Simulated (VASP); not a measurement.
# HfC (Fm-3m) in VASP: further runs

HfC is run at these levels: PBEsol; tasks: single point.

Program: VASP 6.6.1. These are calculated values, not measurements. Logs are shortened: lines on timing, memory, paths and dates and some standing lists are left out, and cuts for length are marked.

## 1. The cell of the first run

It takes space group Fm-3m (No. 225, cubic). Conventional cell: a = 4.650 Å, b = 4.650 Å, c = 4.650 Å, α = 90.00°, β = 90.00°, γ = 90.00°. Within 3.1 Å of Hf (site symmetry m-3m) lie 6 C at 2.33 Å. C (site symmetry m-3m) has 6 Hf at 2.33 Å within 3.1 Å.

## 2. Single point, PBEsol

INCAR

```
  ALGO = Normal
  EDIFF = 1E-6
  ENCUT = 600
  GGA = PS
  GGA_COMPAT = False
  ISIF = 2
  ISMEAR = 0
  LASPH = True
  LCHARG = True
  LELF = True
  LREAL = False
  LVHAR = True
  LWAVE = False
  NBANDS = 14
  NELM = 120
  PREC = Accurate
  SIGMA = 0.05
```

KPOINTS

```
k-points
0
Gamma
  12 12 12
```

POSCAR

```
HfC
1.0
    0.0000000000      2.3250013489      2.3250013489
    2.3250013489      0.0000000000      2.3250013489
    2.3250013489      2.3250013489      0.0000000000
Hf C
1 1
Direct
    0.5000000000      0.5000000000      0.5000000000
    0.0000000000      0.0000000000      0.0000000000
```

Potentials or basis: VASP PAW PBE potentials, release 64 (Hf_pv, C).

Launch:

```sh
$ cat potpaw_PBE.64/Hf_pv/POTCAR potpaw_PBE.64/C/POTCAR > POTCAR
$ mpirun -np 1 vasp_std > vasp.out
```

OUTCAR:

```text
EDIFF = 1E-6
   ENCUT = 600
   GGA = PS
   ISIF = 2
   ISMEAR = 0
   LASPH = True
   LREAL = False
   NELM = 120
   PREC = Accurate

 ion  position               nearest neighbor table
   1  0.500  0.500  0.500-   2 2.33   2 2.33   2 2.33   2 2.33   2 2.33   2 2.33
   2  0.000  0.000  0.000-   1 2.33   1 2.33   1 2.33   1 2.33   1 2.33   1 2.33

  LATTYP: Found a face centered cubic cell.
 ALAT       =     4.6500026978

  Lattice vectors:

 A1 = (   0.0000000000,   2.3250013489,   2.3250013489)
 A2 = (   2.3250013489,   0.0000000000,   2.3250013489)
 A3 = (   2.3250013489,   2.3250013489,   0.0000000000)

Analysis of symmetry for initial positions (statically):
=====================================================================
 Subroutine PRICEL returns:
 Original cell was already a primitive cell.

 Routine SETGRP: Setting up the symmetry group for a
 face centered cubic supercell.

 Subroutine GETGRP returns: Found 48 space group operations
 (whereof 48 operations were pure point group operations)
 out of a pool of 48 trial point group operations.

The static configuration has the point symmetry O_h .

Analysis of symmetry for dynamics (positions and initial velocities):
=====================================================================
 Subroutine PRICEL returns:
 Original cell was already a primitive cell.

 Routine SETGRP: Setting up the symmetry group for a
 face centered cubic supercell.

 Subroutine GETGRP returns: Found 48 space group operations
 (whereof 48 operations were pure point group operations)
 out of a pool of 48 trial point group operations.

The dynamic configuration has the point symmetry O_h .

 Subroutine INISYM returns: Found 48 space group operations
 (whereof 48 operations are pure point group operations),
 and found     1 'primitive' translations

----------------------------------------------------------------------------------------

                                     Primitive cell

  volume of cell :      25.1362

  direct lattice vectors                    reciprocal lattice vectors
     0.000000000  2.325001349  2.325001349    -0.215053639  0.215053639  0.215053639
     2.325001349  0.000000000  2.325001349     0.215053639 -0.215053639  0.215053639
     2.325001349  2.325001349  0.000000000     0.215053639  0.215053639 -0.215053639

  length of vectors
     3.288048440  3.288048440  3.288048440     0.372483829  0.372483829  0.372483829

  position of ions in fractional coordinates (direct lattice)
     0.500000000  0.500000000  0.500000000
     0.000000000  0.000000000  0.000000000

  ion indices of the primitive-cell ions
   primitive index   ion index
                 1           1
                 2           2

----------------------------------------------------------------------------------------

 KPOINTS: k-points

Automatic generation of k-mesh.
 Grid dimensions read from file:
 generate k-points for:   12   12   12

 Generating k-lattice:

  Cartesian coordinates                     Fractional coordinates (reciprocal lattice)
    -0.017921137  0.017921137  0.017921137     0.083333333  0.000000000  0.000000000
     0.017921137 -0.017921137  0.017921137     0.000000000  0.083333333  0.000000000
     0.017921137  0.017921137 -0.017921137     0.000000000  0.000000000  0.083333333

  Length of vectors
     0.031040319  0.031040319  0.031040319

  Shift w.r.t. Gamma in fractional coordinates (k-lattice)
     0.000000000  0.000000000  0.000000000

 Subroutine IBZKPT returns following result:
 ===========================================

 Found     72 irreducible k-points:

 Following reciprocal coordinates:
            Coordinates               Weight
  0.000000  0.000000  0.000000      1.000000
  0.083333  0.000000  0.000000      8.000000
  0.166667  0.000000  0.000000      8.000000
  0.250000  0.000000  0.000000      8.000000
  0.333333  0.000000  0.000000      8.000000
  0.416667  0.000000  0.000000      8.000000
[... 16 lines left out ...]
  0.500000  0.166667  0.000000     24.000000
 -0.416667  0.166667  0.000000     24.000000
 [... further k-points ...]
   k-points           NKPTS =     72   k-points in BZ     NKDIM =     72   number of bands    NBANDS=     14
   number of dos      NEDOS =    301   number of ions     NIONS =      2
   total plane-waves  NPLWV =  21952
   dimension x,y,z NGX =    28 NGY =   28 NGZ =   28
   dimension x,y,z NGXF=    56 NGYF=   56 NGZF=   56
   ions per type =               1   1
   NGX,Y,Z   is equivalent  to a cutoff of  14.16, 14.16, 14.16 a.u.
   NGXF,Y,Z  is equivalent  to a cutoff of  28.31, 28.31, 28.31 a.u.
 SYSTEM =  unknown system
   PREC   = accura    normal or accurate (medium, high low for compatibility)
   ISTART =      0    job   : 0-new  1-cont  2-samecut
   ICHARG =      2    charge: 1-file 2-atom 10-const
   ISPIN  =      1    spin polarized calculation?
   LNONCOLLINEAR =      F non collinear calculations
   LSORBIT =      F    spin-orbit coupling
   LASPH  =      T    aspherical Exc in radial PAW
   ENCUT  =  600.0 eV  44.10 Ry    6.64 a.u.   6.57  6.57  6.57*2*pi/ulx,y,z
   NELM   =    120;   NELMIN=  2; NELMDL= -5     # of ELM steps
   EDIFF  = 0.1E-05   stopping-criterion for ELM
   LREAL  =      F    real-space projection
   EDIFFG = 0.1E-04   stopping-criterion for IOM
   NSW    =      0    number of steps for IOM
   IBRION =     -1    ionic relax: 0-MD 1-quasi-New 2-CG
   NFREE  =      0    steps in history (QN), initial steepest desc. (CG)
   ISIF   =      2    stress and relaxation
   ISYM   =      2    0-nonsym 1-usesym 2-fastsym
   POTIM  = 0.5000    time-step for ionic-motion
   TEBEG  =    0.0;   TEEND  =   0.0 temperature during run
   PSTRESS=    0.0 pullay stress
   NELECT =      14.0000    total number of electrons
   NUPDOWN=      -1.0000    fix difference up-down
   EMIN   =  10.00;   EMAX   =-10.00  energy-range for DOS
   EFERMI =   0.00;   METHOD = LEGACY
   ISMEAR =     0;   SIGMA  =   0.05  broadening in eV -4-tet -1-fermi 0-gaus
   EFERMI_NEDOS =   21; number of points for ismear=-14 and -15
   IALGO  =     38    algorithm
   IMIX   =      4    mixing-type and parameters
     AMIX     =   0.40;   BMIX     =  1.00
     AMIX_MAG =   1.60;   BMIX_MAG =  1.00
  volume/ion in A,a.u.               =      12.57        84.81
  Fermi-wavevector in a.u.,A,eV,Ry     =   1.346948  2.545363 24.684643  1.814270
  Thomas-Fermi vector in A             =   2.474739
   LORBIT       =      0    0 simple, 1 ext, 2 COOP (PROOUT), +10 PAW based schemes
   GGA     = PS    functional components
   LHFCALC =     F    Hartree Fock is set to
   AEXX    =    0.0000 exact exchange contribution
   IVDW    =     0    specifies the selected vdW correction
   LEPSILON=     F    determine dielectric tensor
   LRPA    =     F    only Hartree local field effects (RPA)
 non-spin polarized calculation
 Gauss-broadening in eV      SIGMA  =   0.05
  energy-cutoff  :      600.00
  volume of cell :       25.14
 maximum number of plane-waves:       869
 NGX is ok and might be reduce to    28

 number of electron      14.0000000 magnetization

 Free energy of the ion-electron system (eV)
  ---------------------------------------------------
  ext. energy  EPLUGINS =         0.00000000
  ---------------------------------------------------
  free energy    TOTEN  =       -22.18090632 eV

  energy without entropy =      -22.18035549  energy(sigma->0) =      -22.18063091

 E-fermi :   5.8494     XC(G=0): -12.4204

 val. band max:        5.7281248358   @ k =   0.5000   0.5000   0.0000
 cond. band min:       5.8708219970   @ k =   0.4167   0.3333   0.0000
 fundamental gap:      0.1426971613
 Fermi energy:         5.8493655433

 k-point     1 :       0.0000    0.0000    0.0000
  band No.  band energies     occupation
      1     -23.6961      2.00000
      2     -23.6961      2.00000
      3     -23.6961      2.00000
      4      -6.4822      2.00000
      5       6.8343      0.00000
      6       6.8343      0.00000
      7       6.8343      0.00000
      8       7.1500      0.00000
      9       7.1500      0.00000
     10       7.1500      0.00000
     11       9.1689      0.00000
     12       9.1689      0.00000
     13      12.6360      0.00000
     14      16.7506      0.00000

 k-point     2 :       0.0833    0.0000    0.0000
  band No.  band energies     occupation
      1     -23.7451      2.00000
      2     -23.7008      2.00000
      3     -23.7008      2.00000
      4      -6.3063      2.00000
      5       5.7195      1.99976
      6       6.0434      0.00000
      7       6.0434      0.00000
      8       7.4776      0.00000
      9       7.4776      0.00000
     10       7.8323      0.00000
     11       9.9951      0.00000
     12       9.9951      0.00000
     13      13.0282      0.00000
     14      17.2417      0.00000

 k-point     3 :       0.1667    0.0000    0.0000
  band No.  band energies     occupation
      1     -23.8763      2.00000
      2     -23.7137      2.00000
      3     -23.7137      2.00000
      4      -5.8038      2.00000
      5       4.2500      2.00000
      6       4.9742      2.00000
      7       4.9742      2.00000
      8       8.0170      0.00000
      9       8.0170      0.00000
     10       8.3095      0.00000
     11      11.5822      0.00000
     12      11.5822      0.00000
     13      13.9425      0.00000
     14      18.5092      0.00000
[... 324 lines left out ...]
 k-point    23 :       0.5000    0.1667    0.0000
  band No.  band energies     occupation
      1     -24.3050      2.00000
      2     -23.8674      2.00000
      3     -23.8076      2.00000
      4      -3.2715      2.00000
      5       0.5688      2.00000
      6       2.9754      2.00000
      7       3.3652      2.00000
      8       8.8430      0.00000
      9      11.3759      0.00000
     10      11.6397      0.00000
     11      14.2136      0.00000
     12      15.3134      0.00000
     13      17.0973      0.00000
     14      18.4780      0.00000

 k-point    24 :      -0.4167    0.1667    0.0000
  band No.  band energies     occupation
      1     -24.3117      2.00000
      2     -23.8907      2.00000
      3     -23.7911      2.00000
      4      -3.0866      2.00000
      5       0.3501      2.00000
      6       3.0154      2.00000
      7       3.1127      2.00000
      8      10.0062      0.00000
      9      10.7957      0.00000
     10      10.9991      0.00000
     11      14.4024      0.00000
     12      15.8483      0.00000
     13      16.7322      0.00000
     14      19.1747      0.00000

 [... further k-points ...]
[... 5 lines left out ...]
  --------------------------------------------------------------------------------------
  -------------------------------------------------------------------------------------
  Total       -1.1059222     -1.1059222     -1.1059222      0.0000000      0.0000000     -0.0000000
  in kB      -70.4913019    -70.4913019    -70.4913019      0.0000000      0.0000000     -0.0000000
  external PRESSURE =     -70.4913019 kB  Pullay stress =       0.0000000 kB

 VOLUME and BASIS-vectors are now :
 -----------------------------------------------------------------------------
  energy-cutoff  :      600.00
  volume of cell :       25.14
      direct lattice vectors                 reciprocal lattice vectors
     0.000000000  2.325001349  2.325001349    -0.215053639  0.215053639  0.215053639
     2.325001349  0.000000000  2.325001349     0.215053639 -0.215053639  0.215053639
     2.325001349  2.325001349  0.000000000     0.215053639  0.215053639 -0.215053639

 POSITION                                       TOTAL-FORCE (eV/Angst)
 -----------------------------------------------------------------------------------
      2.32500      2.32500      2.32500         0.000000      0.000000      0.000000
      0.00000      0.00000      0.00000        -0.000000     -0.000000     -0.000000
 -----------------------------------------------------------------------------------
    total drift:                                0.000000      0.000000      0.000000

  FREE ENERGIE OF THE ION-ELECTRON SYSTEM (eV)
  ---------------------------------------------------
  free  energy   TOTEN  =       -22.1809063215 eV

  energy  without entropy=      -22.1803554892  energy(sigma->0) =      -22.18063091
```

Run time: 23 s. Hardware: 1 thread of Intel Xeon 8481C, shared host; peak memory 0.18 GiB.

Results:

```
Free energy            : -22.1809 eV
Pressure               : -7.0 GPa
Band gap on the k mesh : zero (bands 7 and 8 overlap by 1.45 eV)
```

Caveat: the cell stands under tension; the PAW data sets were made with another functional, which shifts forces and pressure a little; spin-orbit coupling is left out, which moves the levels of the heavy elements.

## 3. Single point, PBEsol

INCAR

```
SYSTEM = HfC
PREC = Accurate
ENCUT = 600
EDIFF = 1E-6
ISMEAR = 0
SIGMA = 0.05
LREAL = .False.
LASPH = .True.
NELM = 120
ALGO = Normal
ISIF = 2
LWAVE = .False.
LCHARG = .False.
GGA = PS
NBANDS = 14
GGA_COMPAT = .False.
```

KPOINTS

```
regular mesh
0
Gamma
  12 12 12
  0 0 0
```

POSCAR is that of step 2.

Potentials or basis: VASP PAW PBE potentials, release 64 (Hf_pv, C).

Launch:

```sh
$ cat potpaw_PBE.64/Hf_pv/POTCAR potpaw_PBE.64/C/POTCAR > POTCAR
$ mpirun -np 1 vasp_std > vasp.out
```

OUTCAR:

```text
SYSTEM = HfC
   PREC = Accurate
   ENCUT = 600
   EDIFF = 1E-6
   ISMEAR = 0
   LREAL = .False.
   LASPH = .True.
   NELM = 120
   ISIF = 2
   GGA = PS

 ion  position               nearest neighbor table
   1  0.500  0.500  0.500-   2 2.33   2 2.33   2 2.33   2 2.33   2 2.33   2 2.33
   2  0.000  0.000  0.000-   1 2.33   1 2.33   1 2.33   1 2.33   1 2.33   1 2.33

  LATTYP: Found a face centered cubic cell.
 ALAT       =     4.6500026978

  Lattice vectors:

 A1 = (   0.0000000000,   2.3250013489,   2.3250013489)
 A2 = (   2.3250013489,   0.0000000000,   2.3250013489)
 A3 = (   2.3250013489,   2.3250013489,   0.0000000000)
[... 586 lines left out ...]
     11      14.4024      0.00000
     12      15.8483      0.00000
     13      16.7322      0.00000
     14      19.1747      0.00000

 [... further k-points ...]
[... 5 lines left out ...]
  --------------------------------------------------------------------------------------
  -------------------------------------------------------------------------------------
  Total       -1.1059222     -1.1059222     -1.1059222      0.0000000      0.0000000     -0.0000000
  in kB      -70.4913019    -70.4913019    -70.4913019      0.0000000      0.0000000     -0.0000000
  external PRESSURE =     -70.4913019 kB  Pullay stress =       0.0000000 kB

 VOLUME and BASIS-vectors are now :
 -----------------------------------------------------------------------------
  energy-cutoff  :      600.00
  volume of cell :       25.14
      direct lattice vectors                 reciprocal lattice vectors
     0.000000000  2.325001349  2.325001349    -0.215053639  0.215053639  0.215053639
     2.325001349  0.000000000  2.325001349     0.215053639 -0.215053639  0.215053639
     2.325001349  2.325001349  0.000000000     0.215053639  0.215053639 -0.215053639

 POSITION                                       TOTAL-FORCE (eV/Angst)
 -----------------------------------------------------------------------------------
      2.32500      2.32500      2.32500         0.000000      0.000000      0.000000
      0.00000      0.00000      0.00000        -0.000000     -0.000000     -0.000000
 -----------------------------------------------------------------------------------
    total drift:                                0.000000      0.000000      0.000000

  FREE ENERGIE OF THE ION-ELECTRON SYSTEM (eV)
  ---------------------------------------------------
  free  energy   TOTEN  =       -22.1809063215 eV

  energy  without entropy=      -22.1803554892  energy(sigma->0) =      -22.18063091
```

Run time: 23 s. Hardware: 1 thread of Intel Xeon 8481C, shared host; peak memory 0.18 GiB.

Results:

| Property | Result |
| --- | --- |
| Free energy | -22.1809 eV |
| Pressure | -7.0 GPa |
| Band gap on the k mesh | zero (bands 7 and 8 overlap by 1.45 eV) |

Levels at points of the mesh, in eV from the Fermi level:
```tsv
k point	band 3	band 4	band 5	band 6	band 7	band 8	band 9	band 10	band 11	band 12
(0.00, 0.00, 0.00)	-29.55	-12.33	0.98	0.98	0.98	1.30	1.30	1.30	3.32	3.32
(0.50, 0.00, 0.00)	-29.62	-8.53	-6.22	-3.03	-3.03	5.25	5.25	5.72	6.47	11.37
(0.50, 0.50, 0.00)	-29.78	-10.40	-2.63	-1.87	-0.12	-0.12	5.25	6.68	6.68	8.30
```

Caveat: the cell stands under tension; the PAW data sets were made with another functional, which shifts forces and pressure a little; spin-orbit coupling is left out, which moves the levels of the heavy elements.

The gap in the log of VASP goes by the Fermi energy; the results here count the filled bands.